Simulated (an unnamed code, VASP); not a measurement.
FeI3: VASP beside the unnamed code

```xyz
8
Lattice="5.5164 0.0000 5.5164 0.0000 5.5164 5.5164 0.0000 0.0000 11.0328" Properties=species:S:1:pos:R:3 pbc="T T T"
Fe    0.0000    0.0000    0.0000
Fe    0.0000    0.0000    5.5164
I     2.7582    0.0000   11.0328
I     0.0000    0.0000    2.7582
I     0.0000    2.7582   11.0328
I     2.7582    0.0000    5.5164
I     0.0000    0.0000    8.2746
I     0.0000    2.7582    5.5164
```

Alike in both runs: task single point; functional PBE; k mesh 6 × 6 × 3; occupations gaussian, width 0.05 eV; collinear spin.

|  | VASP | unnamed code |
| --- | --- | --- |
| version | VASP 6.6.1 | unnamed code |
| potentials or method | VASP PAW PBE potentials, release 64 (Fe, I) | scalar-relativistic, plane waves, PAW |
| plane-wave cutoff (eV) | 520 | 420 |
| valence electrons in the cell | 58 | 134 |

VASP gave:

| Item | Value |
| --- | --- |
| gap on the k mesh at the Fermi level (eV) | none |
| pressure (GPa) | 0.1 |
| net moment per atom (μB) | 0.00 |
| size of the moment on the site where the two differ most (μB) | 3.32 |

Q: Estimate the unnamed code's values.

A: gap on the k mesh at the Fermi level (eV): none; pressure (GPa): 0.1; net moment per atom (μB): 0.00; size of the moment on the site where the two differ most (μB): 3.37.

Site moments also hang on the region over which each program counts them. A gap of «none» marks a metal or a gap that the smearing closes. VASP's potentials hold 58 valence electrons a cell and the unnamed code's 134, so a difference there can come from the potentials and not from the codes. The unnamed code's warnings: given moment on shells.

Neither program's run includes spin-orbit coupling.

Time and hardware:

- unnamed code: 41 s of wall time on 2 threads of an Arm Neoverse V2, started by `dft run input.yaml --threads 2 --pin off --max-ram 2662MiB --backend cpu --events-out ev --progress --plain --runs-dir out`.

Each time is that of a single run on a shared host, so it is rough. A time includes anything else that the run computed. The unnamed code was a development build. These times show the scale of the cost.
